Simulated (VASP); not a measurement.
Here is a VASP 6.6.1 calculation.

Contents of INCAR:

```
PREC = Accurate
ENCUT = 520
EDIFF = 1E-6
ISMEAR = 0
SIGMA = 0.1
LREAL = False
LASPH = True
NELM = 80
ALGO = Normal
ISIF = 2
LWAVE = False
LCHARG = False
GGA = PE
NBANDS = 36
```

The input KPOINTS:

```
regular mesh
0
Gamma
  6 6 6
```

POSCAR

```
Ge
1.0
   -2.0233340708      2.0233340708      7.4385685682
    2.0233340708     -2.0233340708      7.4385685682
    2.0233340708      2.0233340708     -7.4385685682
Ge
4
Direct
    0.0825005022      0.0825005022      0.0000000000
    0.8325005022      0.3325005022      0.5000000000
    0.9174994978      0.9174994978      0.0000000000
    0.6674994978      0.1674994978      0.5000000000
```

Potentials or basis: VASP PAW PBE potentials, release 64 (Ge_d).

Command:

```sh
$ cat potpaw_PBE.64/Ge_d/POTCAR > POTCAR
$ mpirun -np 1 vasp_std > vasp.out
```

(1) What does it give for the largest force?

(2) Estimate the band gap on the k mesh.

(3) Estimate the pressure.

Answers

(1) 0.012 eV/Å.

(2) zero (bands 28 and 29 overlap by 1.19 eV).

(3) 0.1 GPa.

Timing: the PBE single point behind this (4 atoms in its input) took 2.6 min of wall time on one MPI rank of Intel Xeon 6975P-C (Granite Rapids). The host was shared, so the time is rough.
